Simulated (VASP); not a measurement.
The system is Nb.

```
CELL_PARAMETERS angstrom
-2.58551 2.58551 1.41169
2.58551 -2.58551 1.41169
2.58551 2.58551 -1.41169
ATOMIC_POSITIONS crystal
Nb 0.00000 0.00000 0.00000
Nb 0.75000 0.25000 0.50000
```

```yaml
Program: VASP 6.6.1
Task: relaxation of cell and atoms
Functional: PBE
Potentials_or_basis: VASP PAW PBE potentials, release 64 (Nb_sv)
Cutoff: 500 eV
k_mesh: 13 × 13 × 9
Occupations: fermi-dirac, width 0.1 eV
Spin: no spin polarisation
```

At the start: pressure 2.3 GPa; volume 18.87 Å³/atom.

Question: Where does the relaxation end?

Answer: Over 3 steps the energy falls by 2.0 meV/atom and the volume is 19.16 Å³/atom (+1.5 %); space group I4_1/amd (No. 141, to 0.1 Å) before and after.

Step by step:
```tsv
step	energy change (eV)	largest force (eV/Å)	pressure (GPa)	volume (Å³)
1	0.0000	0.0027	2.28	37.75
2	0.0053	0.0017	-3.26	39.23
3	-0.0041	0.0008	-0.02	38.33
```

Final structure:
```yaml
crystal:
  lattice:
    - [-2.59807, 2.59801, 1.41940]
    - [2.59801, -2.59807, 1.41940]
    - [2.59849, 2.59849, -1.41952]
  atoms:
    - { symbol: Nb, position: [0.00001, 0.99999, 0.00000] }
    - { symbol: Nb, position: [0.74999, 0.25001, 0.50000] }
```

Timing: the PBE cell relaxation behind this (2 atoms in its input) needed 25 min (wall time) on one MPI rank of Intel Xeon Platinum 8375C (Ice Lake). The command was `mpirun -np 1 vasp_std > vasp.out`. The host was shared with other jobs.
